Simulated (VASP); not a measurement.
# Al4FeCo3 (Im-3m) in VASP: single point with PBE

Aim: the single point of Al4FeCo3 with PBE.

Everything below comes from runs of VASP 6.6.1. Logs are shortened: lines on timing, memory, paths and dates and some standing lists are left out, and cuts for length are marked.

## Step 1: The cell of the first run

Symmetry: Im-3m, No. 229, cubic system. The conventional cell has a = 5.708 Å, b = 5.708 Å, c = 5.708 Å, α = 90.00°, β = 90.00°, γ = 90.00°. Within 3.3 Å of Al (site symmetry -3m) lie 2 Fe at 2.47 Å and 6 Co at 2.47 Å and 6 Al at 2.85 Å. Fe (site symmetry m-3m) has 8 Al at 2.47 Å and 6 Co at 2.85 Å within 3.3 Å. Within 3.3 Å of Co (site symmetry 4/mmm) lie 8 Al at 2.47 Å and 2 Fe at 2.85 Å and 4 Co at 2.85 Å.

## Step 2: Single point, PBE

POSCAR reads:

```
Al4FeCo3
1.0
   -2.8541907000      2.8541907000      2.8541907000
    2.8541907000     -2.8541907000      2.8541907000
    2.8541907000      2.8541907000     -2.8541907000
Al Fe Co
4 1 3
Direct
    0.0000000000      0.5000000000      0.0000000000
    0.5000000000      0.5000000000      0.5000000000
    0.0000000000      0.0000000000      0.5000000000
    0.5000000000      0.0000000000      0.0000000000
    0.0000000000      0.0000000000      0.0000000000
    0.5000000000      0.0000000000      0.5000000000
    0.5000000000      0.5000000000      0.0000000000
    0.0000000000      0.5000000000      0.5000000000
```

INCAR.step1 reads:

```
SYSTEM = Al4FeCo3
  ALGO = Fast
  EDIFF = 1E-7
  ENCUT = 520
  GGA = PE
  ISIF = 2
  ISMEAR = 0
  LASPH = .True.
  LCHARG = .True.
  LMAXMIX = 4
  LREAL = .False.
  LWAVE = .False.
  NBANDS = 34
  NELM = 60
  PREC = Accurate
  SIGMA = 0.1
```

KPOINTS.step1 reads:

```
k-points
0
Gamma
  10 10 10
  0 0 0
```

INCAR.step2 reads:

```
SYSTEM = Al4FeCo3
  ALGO = Fast
  EDIFF = 1E-7
  ENCUT = 520
  GGA = PE
  ICHARG = 11
  ISIF = 2
  ISMEAR = -5
  LASPH = .True.
  LCHARG = .False.
  LMAXMIX = 4
  LORBIT = 10
  LREAL = .False.
  LWAVE = .False.
  NEDOS = 1001
  NELM = 60
  PREC = Accurate
  SIGMA = 0.1
```

KPOINTS.step2 reads:

```
k-points
0
Gamma
  15 15 15
  0 0 0
```

Potentials or basis: VASP PAW PBE potentials, release 64 (Al, Fe, Co).

On the command line:

```console
$ cat potpaw_PBE.64/Al/POTCAR potpaw_PBE.64/Fe/POTCAR potpaw_PBE.64/Co/POTCAR > POTCAR
$ cp INCAR.step1 INCAR
$ cp KPOINTS.step1 KPOINTS
$ mpirun -np 1 vasp_std > vasp.out
$ cp INCAR.step2 INCAR
$ cp KPOINTS.step2 KPOINTS
$ mpirun -np 1 vasp_std > vasp.out
```

OUTCAR:

```text
SYSTEM = Al4FeCo3
   EDIFF = 1E-7
   ENCUT = 520
   GGA = PE
   ICHARG = 11
   ISIF = 2
   ISMEAR = -5
   LASPH = .True.
   LORBIT = 10
   LREAL = .False.
   NELM = 60
   PREC = Accurate

 ion  position               nearest neighbor table
   1  0.000  0.500  0.000-   5 2.47   6 2.47   7 2.47   8 2.47   8 2.47   5 2.47   7 2.47   6 2.47
                             4 2.85   3 2.85   2 2.85   2 2.85   4 2.85   3 2.85
   2  0.500  0.500  0.500-   5 2.47   6 2.47   7 2.47   8 2.47   7 2.47   6 2.47   8 2.47   5 2.47
                             4 2.85   4 2.85   1 2.85   1 2.85   3 2.85   3 2.85
   3  0.000  0.000  0.500-   5 2.47   6 2.47   7 2.47   8 2.47   5 2.47   8 2.47   6 2.47   7 2.47
                             4 2.85   1 2.85   1 2.85   4 2.85   2 2.85   2 2.85
   4  0.500  0.000  0.000-   5 2.47   6 2.47   7 2.47   8 2.47   6 2.47   7 2.47   5 2.47   8 2.47
                             3 2.85   2 2.85   1 2.85   3 2.85   1 2.85   2 2.85
   5  0.000  0.000  0.000-   1 2.47   2 2.47   3 2.47   4 2.47   3 2.47   1 2.47   4 2.47   2 2.47
                             7 2.85   8 2.85   8 2.85   6 2.85   7 2.85   6 2.85
   6  0.500  0.000  0.500-   1 2.47   2 2.47   3 2.47   4 2.47   4 2.47   2 2.47   3 2.47   1 2.47
                             7 2.85   7 2.85   8 2.85   5 2.85   8 2.85   5 2.85
   7  0.500  0.500  0.000-   1 2.47   2 2.47   3 2.47   4 2.47   2 2.47   4 2.47   1 2.47   3 2.47
                             6 2.85   6 2.85   8 2.85   8 2.85   5 2.85   5 2.85
   8  0.000  0.500  0.500-   1 2.47   2 2.47   3 2.47   4 2.47   1 2.47   3 2.47   2 2.47   4 2.47
                             6 2.85   5 2.85   7 2.85   7 2.85   6 2.85   5 2.85

  LATTYP: Found a body centered cubic cell.
 ALAT       =     5.7083814000

  Lattice vectors:

 A1 = (  -2.8541907000,   2.8541907000,   2.8541907000)
 A2 = (   2.8541907000,  -2.8541907000,   2.8541907000)
 A3 = (   2.8541907000,   2.8541907000,  -2.8541907000)

Analysis of symmetry for initial positions (statically):
=====================================================================
 Subroutine PRICEL returns:
 Original cell was already a primitive cell.

 Routine SETGRP: Setting up the symmetry group for a
 body centered cubic supercell.

 Subroutine GETGRP returns: Found 48 space group operations
 (whereof 48 operations were pure point group operations)
 out of a pool of 48 trial point group operations.

The static configuration has the point symmetry O_h .

Analysis of symmetry for dynamics (positions and initial velocities):
=====================================================================
 Subroutine PRICEL returns:
 Original cell was already a primitive cell.

[... 137 lines left out ...]
   EFERMI_NEDOS =   21; number of points for ismear=-14 and -15
   IALGO  =     68    algorithm
   IMIX   =      4    mixing-type and parameters
     AMIX     =   0.40;   BMIX     =  1.00
     AMIX_MAG =   1.60;   BMIX_MAG =  1.00
  volume/ion in A,a.u.               =      11.63        78.45
  Fermi-wavevector in a.u.,A,eV,Ry     =   1.303981  2.464166 23.134876  1.700365
  Thomas-Fermi vector in A             =   2.434947
   LORBIT       =     10    0 simple, 1 ext, 2 COOP (PROOUT), +10 PAW based schemes
   GGA     = PE    functional components
   LHFCALC =     F    Hartree Fock is set to
   AEXX    =    0.0000 exact exchange contribution
   IVDW    =     0    specifies the selected vdW correction
   LEPSILON=     F    determine dielectric tensor
   LRPA    =     F    only Hartree local field effects (RPA)
 non-spin polarized calculation
 RMM-DIIS sequential band-by-band and
 Fermi weights with tetrahedron method with Bloechl corrections
  energy-cutoff  :      520.00
  volume of cell :       93.01
 maximum number of plane-waves:      2517
 NGX is ok and might be reduce to    40

 number of electron      46.9999981 magnetization

 Free energy of the ion-electron system (eV)
  ---------------------------------------------------
  ext. energy  EPLUGINS =         0.00000000
  ---------------------------------------------------
  free energy    TOTEN  =       -48.76670824 eV

  energy without entropy =      -48.76670824  energy(sigma->0) =      -48.76670824

 E-fermi :   9.6871     XC(G=0): -12.2432

 val. band max:        9.7189729484   @ k =  -0.3333   0.3333   0.0667
 cond. band min:       9.6977976541   @ k =  -0.3333  -0.4667   0.1333
 fundamental gap:     -0.0211752943
 Fermi energy:         9.6870935251

 k-point     1 :       0.0000    0.0000    0.0000
  band No.  band energies     occupation
      1      -0.9705      2.00000
      2       4.8035      2.00000
      3       4.8035      2.00000
      4       4.8035      2.00000
      5       6.9862      2.00000
      6       6.9862      2.00000
[... 733 lines left out ...]
     27      11.6015      0.00000
     28      11.6307      0.00000

 [... further k-points ...]
[... 5 lines left out ...]
  --------------------------------------------------------------------------------------
  -------------------------------------------------------------------------------------
  Total        0.2613803      0.2613803      0.2613803      0.0000000      0.0000000      0.0000000
  in kB        4.5027148      4.5027148      4.5027148      0.0000000      0.0000000      0.0000000
  external PRESSURE =       4.5027148 kB  Pullay stress =       0.0000000 kB

 VOLUME and BASIS-vectors are now :
 -----------------------------------------------------------------------------
  energy-cutoff  :      520.00
  volume of cell :       93.01
      direct lattice vectors                 reciprocal lattice vectors
    -2.854190700  2.854190700  2.854190700     0.000000000  0.175181007  0.175181007
     2.854190700 -2.854190700  2.854190700     0.175181007  0.000000000  0.175181007
     2.854190700  2.854190700 -2.854190700     0.175181007  0.175181007  0.000000000

 POSITION                                       TOTAL-FORCE (eV/Angst)
 -----------------------------------------------------------------------------------
      1.42710     -1.42710      1.42710        -0.000000      0.000000     -0.000000
      1.42710      1.42710      1.42710        -0.000000      0.000000      0.000000
      1.42710      1.42710     -1.42710        -0.000000      0.000000     -0.000000
     -1.42710      1.42710      1.42710        -0.000000      0.000000      0.000000
      0.00000      0.00000      0.00000        -0.000000      0.000000     -0.000000
      0.00000      2.85419      0.00000        -0.000000      0.000000     -0.000000
      0.00000      0.00000      2.85419         0.000000     -0.000000      0.000000
      2.85419      0.00000      0.00000         0.000000     -0.000000     -0.000000
 -----------------------------------------------------------------------------------
    total drift:                               -0.000000     -0.000000      0.000000

  FREE ENERGIE OF THE ION-ELECTRON SYSTEM (eV)
  ---------------------------------------------------
  free  energy   TOTEN  =       -48.7667082415 eV

  energy  without entropy=      -48.7667082415  energy(sigma->0) =      -48.76670824

 total charge

# of ion       s       p       d       tot
------------------------------------------
    1        0.397   0.431   0.000   0.828
    2        0.397   0.431   0.000   0.828
    3        0.397   0.431   0.000   0.828
    4        0.397   0.431   0.000   0.828
    5        0.422   0.508   6.546   7.476
    6        0.437   0.499   7.504   8.440
    7        0.437   0.499   7.504   8.440
    8        0.437   0.499   7.504   8.440
--------------------------------------------------
tot          3.320   3.730  29.058  36.108
```

OUTCAR.step1:

```text
SYSTEM = Al4FeCo3
   EDIFF = 1E-7
   ENCUT = 520
   GGA = PE
   ISIF = 2
   ISMEAR = 0
   LASPH = .True.
   LREAL = .False.
[... 1141 lines left out ...]
      0.00000      2.85419      0.00000         0.000000      0.000000      0.000000
      0.00000      0.00000      2.85419         0.000000     -0.000000     -0.000000
      2.85419      0.00000      0.00000         0.000000     -0.000000      0.000000
 -----------------------------------------------------------------------------------
    total drift:                               -0.000000     -0.000000      0.000000

  FREE ENERGIE OF THE ION-ELECTRON SYSTEM (eV)
  ---------------------------------------------------
  free  energy   TOTEN  =       -48.7736842856 eV

  energy  without entropy=      -48.7622185534  energy(sigma->0) =      -48.76795142
```

Run time: 4.9 min. Hardware: 1 thread of AMD EPYC 9R45 (Zen 5), shared host; peak memory 0.41 GiB.

Results:

```
Valence electrons inside the program's atomic spheres : Al 0.83; Fe 7.48; Co 8.44
```

Levels at points of the mesh, in eV from the Fermi level:
```
           k point  band 21  band 22  band 23  band 24  band 25  band 26  band 27  band 28
(0.00, 0.00, 0.00)    -0.98    -0.28    -0.28    -0.28     0.06     0.37     0.37     2.93
```

Caveat: the run has no spin polarisation. Spin polarisation is off, so any magnetic state and its effect on volume and gap are missing.
